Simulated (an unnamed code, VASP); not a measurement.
**One calculation of CoSi, two programs**

```
Co Si
1.0
     4.38265    0.00000    0.00000
     0.00000    4.38265    0.00000
     0.00000    0.00000    4.38265
Co Si
4 4
Direct
  0.85431 0.64569 0.35431
  0.64569 0.35431 0.85431
  0.35431 0.85431 0.64569
  0.14569 0.14569 0.14569
  0.15639 0.34361 0.65639
  0.34361 0.65639 0.15639
  0.65639 0.15639 0.34361
  0.84361 0.84361 0.84361
```

Alike in both runs: functional r2SCAN; k mesh 8 × 8 × 8; occupations gaussian, width 0.1 eV; no spin polarisation.

The unnamed code relaxed the structure, and its values are those at the end. VASP's run is a single point on that final structure, the one shown.

```csv
,VASP,unnamed code
version,VASP 6.6.1,unnamed code
potentials or method,"VASP PAW PBE potentials, release 64 (Co, Si)","scalar-relativistic, plane waves, PAW"
plane-wave cutoff (eV),660,500
valence electrons in the cell,52,84
```

```csv
,VASP,unnamed code,unnamed code less VASP
gap on the k mesh at the Fermi level (eV),none,none,-
pressure (GPa),0.1,0.0,-0.09
```

VASP's potentials were made for PBE, not for r2SCAN. A gap of «none» marks a metal or a gap that the smearing closes. With one functional, cell and mesh, what is left measures potentials, basis and numerics. VASP's potentials hold 52 valence electrons a cell and the unnamed code's 84, so a difference there can come from the potentials and not from the codes.

Cost of the runs:

- unnamed code: 22 s of wall time on 4 threads of an Intel Xeon 6975P-C (Granite Rapids), started by `dft run input.yaml --threads 4 --pin off --max-ram 10240MiB --backend cpu --events-out ev --progress --plain --runs-dir out`.

Each run was timed once on a host shared with other jobs, which can slow it. The unnamed code's time covers its whole relaxation, of 4 steps. The unnamed code was a development build.
